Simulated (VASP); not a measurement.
# BaOs (Pm-3m) in VASP: notebook

BaOs is run at these levels: PBE; tasks: single point.

Everything below comes from runs of VASP 6.6.1. Logs are shortened: lines on timing, memory, paths and dates and some standing lists are left out, and cuts for length are marked.

### Step 1. The cell of the first run

Symmetry: Pm-3m, No. 221, cubic system. The conventional cell has a = 3.917 Å, b = 3.917 Å, c = 3.917 Å, α = 90.00°, β = 90.00°, γ = 90.00°. Within 4.5 Å of Ba (site symmetry m-3m) lie 8 Os at 3.39 Å and 6 Ba at 3.92 Å. Within 4.5 Å of Os (site symmetry m-3m) lie 8 Ba at 3.39 Å and 6 Os at 3.92 Å.

### Step 2. Single point, PBE (30.05 Å³/atom)

INCAR reads:

```
ALGO = Normal ; EDIFF = 1E-6
ENCUT = 600 ; GGA = PE
GGA_COMPAT = F ; ISIF = 2
ISMEAR = 0 ; LASPH = T
LCHARG = F ; LREAL = F
LWAVE = F ; NBANDS = 16
NELM = 120 ; PREC = Accurate
SIGMA = 0.05
```

KPOINTS reads:

```
k-points
0
Gamma
  8 8 8
```

POSCAR reads:

```
BaOs
1.0
    3.9168565009      0.0000000000      0.0000000000
    0.0000000000      3.9168565009      0.0000000000
    0.0000000000      0.0000000000      3.9168565009
Ba Os
1 1
Direct
    0.0000000000      0.0000000000      0.0000000000
    0.5000000000      0.5000000000      0.5000000000
```

Potentials or basis: VASP PAW PBE potentials, release 64 (Ba_sv, Os).

Launch:

```console
> cat potpaw_PBE.64/Ba_sv/POTCAR potpaw_PBE.64/Os/POTCAR > POTCAR
> mpirun -np 1 vasp_std > vasp.out
```

OUTCAR:

```text
EDIFF = 1E-6
   ENCUT = 600
   GGA = PE
   ISIF = 2
   ISMEAR = 0
   LASPH = T
   LREAL = F
   NELM = 120
   PREC = Accurate

 ion  position               nearest neighbor table
   1  0.000  0.000  0.000-   2 3.39   2 3.39   2 3.39   2 3.39   2 3.39   2 3.39   2 3.39   2 3.39

   2  0.500  0.500  0.500-   1 3.39   1 3.39   1 3.39   1 3.39   1 3.39   1 3.39   1 3.39   1 3.39

  LATTYP: Found a simple cubic cell.
 ALAT       =     3.9168565009

  Lattice vectors:

 A1 = (   3.9168565009,   0.0000000000,   0.0000000000)
 A2 = (   0.0000000000,   3.9168565009,   0.0000000000)
 A3 = (   0.0000000000,   0.0000000000,   3.9168565009)

Analysis of symmetry for initial positions (statically):
=====================================================================
 Subroutine PRICEL returns:
 Original cell was already a primitive cell.

 Routine SETGRP: Setting up the symmetry group for a
 simple cubic supercell.

 Subroutine GETGRP returns: Found 48 space group operations
 (whereof 48 operations were pure point group operations)
 out of a pool of 48 trial point group operations.

The static configuration has the point symmetry O_h .

Analysis of symmetry for dynamics (positions and initial velocities):
=====================================================================
 Subroutine PRICEL returns:
 Original cell was already a primitive cell.

 Routine SETGRP: Setting up the symmetry group for a
 simple cubic supercell.

 Subroutine GETGRP returns: Found 48 space group operations
 (whereof 48 operations were pure point group operations)
 out of a pool of 48 trial point group operations.

The dynamic configuration has the point symmetry O_h .

 Subroutine INISYM returns: Found 48 space group operations
 (whereof 48 operations are pure point group operations),
 and found     1 'primitive' translations

----------------------------------------------------------------------------------------

                                     Primitive cell

  volume of cell :      60.0915

  direct lattice vectors                    reciprocal lattice vectors
     3.916856501  0.000000000  0.000000000     0.255306775  0.000000000  0.000000000
     0.000000000  3.916856501  0.000000000     0.000000000  0.255306775  0.000000000
     0.000000000  0.000000000  3.916856501     0.000000000  0.000000000  0.255306775

  length of vectors
     3.916856501  3.916856501  3.916856501     0.255306775  0.255306775  0.255306775

  position of ions in fractional coordinates (direct lattice)
     0.000000000  0.000000000  0.000000000
     0.500000000  0.500000000  0.500000000

  ion indices of the primitive-cell ions
   primitive index   ion index
                 1           1
                 2           2

----------------------------------------------------------------------------------------

 KPOINTS: k-points

Automatic generation of k-mesh.
 Grid dimensions read from file:
 generate k-points for:    8    8    8

 Generating k-lattice:

  Cartesian coordinates                     Fractional coordinates (reciprocal lattice)
     0.031913347  0.000000000  0.000000000     0.125000000  0.000000000  0.000000000
     0.000000000  0.031913347  0.000000000     0.000000000  0.125000000  0.000000000
     0.000000000  0.000000000  0.031913347     0.000000000  0.000000000  0.125000000

  Length of vectors
     0.031913347  0.031913347  0.031913347

  Shift w.r.t. Gamma in fractional coordinates (k-lattice)
     0.000000000  0.000000000  0.000000000

 Subroutine IBZKPT returns following result:
 ===========================================

 Found     35 irreducible k-points:

 Following reciprocal coordinates:
            Coordinates               Weight
  0.000000  0.000000  0.000000      1.000000
  0.125000  0.000000  0.000000      6.000000
  0.250000  0.000000  0.000000      6.000000
  0.375000  0.000000  0.000000      6.000000
  0.500000  0.000000  0.000000      3.000000
  0.125000  0.125000  0.000000     12.000000
[... 16 lines left out ...]
  0.375000  0.375000  0.125000     24.000000
  0.500000  0.375000  0.125000     24.000000
 [... further k-points ...]
   k-points           NKPTS =     35   k-points in BZ     NKDIM =     35   number of bands    NBANDS=     16
   number of dos      NEDOS =    301   number of ions     NIONS =      2
   total plane-waves  NPLWV =  32768
   dimension x,y,z NGX =    32 NGY =   32 NGZ =   32
   dimension x,y,z NGXF=    64 NGYF=   64 NGZF=   64
   ions per type =               1   1
   NGX,Y,Z   is equivalent  to a cutoff of  13.58, 13.58, 13.58 a.u.
   NGXF,Y,Z  is equivalent  to a cutoff of  27.16, 27.16, 27.16 a.u.
 SYSTEM =  unknown system
   PREC   = accura    normal or accurate (medium, high low for compatibility)
   ISTART =      0    job   : 0-new  1-cont  2-samecut
   ICHARG =      2    charge: 1-file 2-atom 10-const
   ISPIN  =      1    spin polarized calculation?
   LNONCOLLINEAR =      F non collinear calculations
   LSORBIT =      F    spin-orbit coupling
   LASPH  =      T    aspherical Exc in radial PAW
   ENCUT  =  600.0 eV  44.10 Ry    6.64 a.u.   7.82  7.82  7.82*2*pi/ulx,y,z
   NELM   =    120;   NELMIN=  2; NELMDL= -5     # of ELM steps
   EDIFF  = 0.1E-05   stopping-criterion for ELM
   LREAL  =      F    real-space projection
   EDIFFG = 0.1E-04   stopping-criterion for IOM
   NSW    =      0    number of steps for IOM
   IBRION =     -1    ionic relax: 0-MD 1-quasi-New 2-CG
   NFREE  =      0    steps in history (QN), initial steepest desc. (CG)
   ISIF   =      2    stress and relaxation
   ISYM   =      2    0-nonsym 1-usesym 2-fastsym
   POTIM  = 0.5000    time-step for ionic-motion
   TEBEG  =    0.0;   TEEND  =   0.0 temperature during run
   PSTRESS=    0.0 pullay stress
   NELECT =      18.0000    total number of electrons
   NUPDOWN=      -1.0000    fix difference up-down
   EMIN   =  10.00;   EMAX   =-10.00  energy-range for DOS
   EFERMI =   0.00;   METHOD = LEGACY
   ISMEAR =     0;   SIGMA  =   0.05  broadening in eV -4-tet -1-fermi 0-gaus
   EFERMI_NEDOS =   21; number of points for ismear=-14 and -15
   IALGO  =     38    algorithm
   IMIX   =      4    mixing-type and parameters
     AMIX     =   0.40;   BMIX     =  1.00
     AMIX_MAG =   1.60;   BMIX_MAG =  1.00
  volume/ion in A,a.u.               =      30.05       202.76
  Fermi-wavevector in a.u.,A,eV,Ry     =   1.095371  2.069952 16.324789  1.199838
  Thomas-Fermi vector in A             =   2.231694
   LORBIT       =      0    0 simple, 1 ext, 2 COOP (PROOUT), +10 PAW based schemes
   GGA     = PE    functional components
   LHFCALC =     F    Hartree Fock is set to
   AEXX    =    0.0000 exact exchange contribution
   IVDW    =     0    specifies the selected vdW correction
   LEPSILON=     F    determine dielectric tensor
   LRPA    =     F    only Hartree local field effects (RPA)
 non-spin polarized calculation
 Gauss-broadening in eV      SIGMA  =   0.05
  energy-cutoff  :      600.00
  volume of cell :       60.09
 maximum number of plane-waves:      2022
 NGX is ok and might be reduce to    32

 number of electron      18.0000000 magnetization

 Free energy of the ion-electron system (eV)
  ---------------------------------------------------
  ext. energy  EPLUGINS =         0.00000000
  ---------------------------------------------------
  free energy    TOTEN  =        -9.90485756 eV

  energy without entropy =       -9.89525262  energy(sigma->0) =       -9.90005509

 E-fermi :   2.7238     XC(G=0):  -9.9988

 val. band max:        2.7113953513   @ k =   0.2500   0.1250   0.1250
 cond. band min:       2.7242220675   @ k =   0.2500   0.2500   0.0000
 fundamental gap:      0.0128267162
 Fermi energy:         2.7238264566

 k-point     1 :       0.0000    0.0000    0.0000
  band No.  band energies     occupation
      1     -23.9077      2.00000
      2      -8.8283      2.00000
      3      -8.8283      2.00000
      4      -8.8283      2.00000
      5      -1.2248      2.00000
      6       0.9321      2.00000
[... 8 lines left out ...]
     15      10.1079      0.00000
     16      10.4924      0.00000

 k-point     2 :       0.1250    0.0000    0.0000
  band No.  band energies     occupation
      1     -23.8963      2.00000
      2      -8.9934      2.00000
      3      -8.8200      2.00000
      4      -8.8200      2.00000
      5      -0.9392      2.00000
      6       1.0108      2.00000
[... 8 lines left out ...]
     15       9.3902      0.00000
     16      10.3693      0.00000

 k-point     3 :       0.2500    0.0000    0.0000
  band No.  band energies     occupation
      1     -23.8687      2.00000
      2      -9.3588      2.00000
      3      -8.8000      2.00000
      4      -8.8000      2.00000
      5      -0.1889      2.00000
      6       1.2214      2.00000
[... 8 lines left out ...]
     15       9.0506      0.00000
     16      10.0805      0.00000

 k-point     4 :       0.3750    0.0000    0.0000
  band No.  band energies     occupation
      1     -23.8406      2.00000
      2      -9.6875      2.00000
      3      -8.7798      2.00000
      4      -8.7798      2.00000
      5       0.7884      2.00000
      6       1.4733      2.00000
[... 8 lines left out ...]
     15       9.8013      0.00000
     16      10.2281      0.00000

 k-point     5 :       0.5000    0.0000    0.0000
  band No.  band energies     occupation
      1     -23.8289      2.00000
      2      -9.8150      2.00000
      3      -8.7714      2.00000
      4      -8.7714      2.00000
      5       1.3579      2.00000
      6       1.5956      2.00000
[... 8 lines left out ...]
     15       9.6879      0.00000
     16      11.4432      0.00000

 k-point     6 :       0.1250    0.1250    0.0000
  band No.  band energies     occupation
      1     -23.8852      2.00000
      2      -9.0096      2.00000
      3      -8.9494      2.00000
      4      -8.8105      2.00000
      5      -0.6837      2.00000
      6       1.1253      2.00000
[... 8 lines left out ...]
     15      10.0527      0.00000
     16      10.2203      0.00000

 k-point     7 :       0.2500    0.1250    0.0000
  band No.  band energies     occupation
      1     -23.8581      2.00000
      2      -9.3382      2.00000
      3      -8.9419      2.00000
      4      -8.7874      2.00000
      5      -0.0267      2.00000
      6       1.3144      2.00000
[... 8 lines left out ...]
     15       9.6207      0.00000
     16       9.9927      0.00000

 k-point     8 :       0.3750    0.1250    0.0000
  band No.  band energies     occupation
      1     -23.8307      2.00000
      2      -9.6559      2.00000
      3      -8.9115      2.00000
      4      -8.7641      2.00000
      5       0.7686      2.00000
      6       1.5397      2.00000
[... 8 lines left out ...]
     15       9.7693      0.00000
     16      10.3411      0.00000

 k-point     9 :       0.5000    0.1250    0.0000
  band No.  band energies     occupation
      1     -23.8192      2.00000
      2      -9.7799      2.00000
      3      -8.8986      2.00000
      4      -8.7544      2.00000
      5       1.1702      2.00000
      6       1.7226      2.00000
[... 8 lines left out ...]
     15       9.6721      0.00000
     16      11.4078      0.00000
[... 172 lines left out ...]
 k-point    19 :       0.5000    0.1250    0.1250
  band No.  band energies     occupation
      1     -23.8095      2.00000
      2      -9.7480      2.00000
      3      -8.8864      2.00000
      4      -8.8793      2.00000
      5       1.1602      2.00000
      6       1.6584      2.00000
[... 8 lines left out ...]
     15       9.5646      0.00000
     16      11.5048      0.00000

 k-point    20 :       0.2500    0.2500    0.1250
  band No.  band energies     occupation
      1     -23.8222      2.00000
      2      -9.3021      2.00000
      3      -9.2103      2.00000
      4      -8.8940      2.00000
      5       0.5114      2.00000
      6       1.6247      2.00000
[... 8 lines left out ...]
     15       8.4776      0.00000
     16      11.7033      0.00000

 k-point    21 :       0.3750    0.2500    0.1250
  band No.  band energies     occupation
      1     -23.7965      2.00000
      2      -9.5555      2.00000
      3      -9.1962      2.00000
      4      -8.8591      2.00000
      5       0.7348      2.00000
      6       1.7424      2.00000
[... 8 lines left out ...]
     15       9.1266      0.00000
     16      11.3764      0.00000

 k-point    22 :       0.5000    0.2500    0.1250
  band No.  band energies     occupation
      1     -23.7857      2.00000
      2      -9.6692      2.00000
      3      -9.1751      2.00000
      4      -8.8440      2.00000
      5       0.7755      2.00000
      6       1.7394      2.00000
[... 8 lines left out ...]
     15       9.4328      0.00000
     16      11.5786      0.00000

 k-point    23 :       0.3750    0.3750    0.1250
  band No.  band energies     occupation
      1     -23.7720      2.00000
      2      -9.4987      2.00000
      3      -9.4568      2.00000
      4      -8.8209      2.00000
      5       0.4802      2.00000
      6       1.6425      2.00000
[... 8 lines left out ...]
     15       9.4622      0.00000
     16      11.1203      0.00000

 k-point    24 :       0.5000    0.3750    0.1250
  band No.  band energies     occupation
      1     -23.7618      2.00000
      2      -9.5877      2.00000
      3      -9.4461      2.00000
      4      -8.8047      2.00000
      5       0.3588      2.00000
      6       1.5783      2.00000
[... 8 lines left out ...]
     15       9.7504      0.00000
     16      10.7831      0.00000

 [... further k-points ...]

------------------------ aborting loop because EDIFF is reached ----------------------------------------

  FORCE on cell =-STRESS in cart. coord.  units (eV):
  Direction    XX          YY          ZZ          XY          YZ          ZX
  --------------------------------------------------------------------------------------
  -------------------------------------------------------------------------------------
  Total       -1.6279650     -1.6279650     -1.6279650     -0.0000000      0.0000000      0.0000000
  in kB      -43.4052888    -43.4052888    -43.4052888     -0.0000000      0.0000000      0.0000000
  external PRESSURE =     -43.4052888 kB  Pullay stress =       0.0000000 kB

 VOLUME and BASIS-vectors are now :
 -----------------------------------------------------------------------------
  energy-cutoff  :      600.00
  volume of cell :       60.09
      direct lattice vectors                 reciprocal lattice vectors
     3.916856501  0.000000000  0.000000000     0.255306775  0.000000000  0.000000000
     0.000000000  3.916856501  0.000000000     0.000000000  0.255306775  0.000000000
     0.000000000  0.000000000  3.916856501     0.000000000  0.000000000  0.255306775

 POSITION                                       TOTAL-FORCE (eV/Angst)
 -----------------------------------------------------------------------------------
      0.00000      0.00000      0.00000         0.000000      0.000000      0.000000
      1.95843      1.95843      1.95843         0.000000      0.000000      0.000000
 -----------------------------------------------------------------------------------
    total drift:                                0.000000      0.000000     -0.000000

  FREE ENERGIE OF THE ION-ELECTRON SYSTEM (eV)
  ---------------------------------------------------
  free  energy   TOTEN  =        -9.9048575627 eV

  energy  without entropy=       -9.8952526221  energy(sigma->0) =       -9.90005509
```

It took 22 s on 1 thread of Intel Xeon 8481C, shared host; peak memory 0.2 GiB.

What came out:

```
Free energy            : -9.9049 eV
Pressure               : -4.3 GPa
Band gap on the k mesh : zero (bands 9 and 10 overlap by 1.01 eV)
```

Caveat: the cell stands under tension; spin-orbit coupling is left out, which moves the levels of the heavy elements.

### Step 3. Single point, PBE (27.04 Å³/atom)

This run uses another cell than the first one, of 27.04 Å³/atom.

INCAR reads:

```
SYSTEM = BaOs
PREC = Accurate
ENCUT = 600
EDIFF = 1E-6
ISMEAR = 0
SIGMA = 0.05
LREAL = .FALSE.
LASPH = .TRUE.
NELM = 120
ALGO = Normal
ISIF = 2
LWAVE = .FALSE.
LCHARG = .FALSE.
GGA = PE
NBANDS = 16
GGA_COMPAT = .FALSE.
```

KPOINTS reads:

```
regular mesh
0
G
  8 8 8
  0 0 0
```

POSCAR reads:

```
BaOs
1.0
    3.7816833726      0.0000000000      0.0000000000
    0.0000000000      3.7816833726      0.0000000000
    0.0000000000      0.0000000000      3.7816833726
Ba Os
1 1
Direct
    0.0000000000      0.0000000000      0.0000000000
    0.5000000000      0.5000000000      0.5000000000
```

Potentials or basis: VASP PAW PBE potentials, release 64 (Ba_sv, Os).

Launch:

```console
> cat potpaw_PBE.64/Ba_sv/POTCAR potpaw_PBE.64/Os/POTCAR > POTCAR
> mpirun -np 1 vasp_std > vasp.out
```

Wall time 27 s (1 thread of Intel Xeon (Emerald Rapids), shared host); peak memory 0.19 GiB.

It converged, with:

- Free energy: -10.0011 eV
- Pressure: -0.5 GPa
- Band gap on the k mesh: zero (bands 9 and 10 overlap by 1.14 eV)

Levels at points of the mesh, in eV from the Fermi level:
```csv
k point,band 5,band 6,band 7,band 8,band 9,band 10,band 11,band 12,band 13,band 14
"(0.00, 0.00, 0.00)",-4.10,-2.21,-2.21,-0.18,-0.18,-0.18,3.98,3.98,8.08,8.08
"(0.50, 0.00, 0.00)",-1.42,-1.19,-0.20,-0.08,-0.08,0.08,0.99,2.19,3.68,3.68
"(0.50, 0.50, 0.00)",-3.15,-1.63,-1.04,-1.04,0.70,0.78,3.71,3.71,4.74,7.51
"(0.50, 0.50, 0.50)",-0.15,-0.15,-0.15,0.11,0.11,0.11,0.75,0.75,1.78,9.78
```

Caveat: spin-orbit coupling is left out, which moves the levels of the heavy elements.

(Continued in part 2 of 2.)

The gap in the log of VASP goes by the Fermi energy; the results here count the filled bands.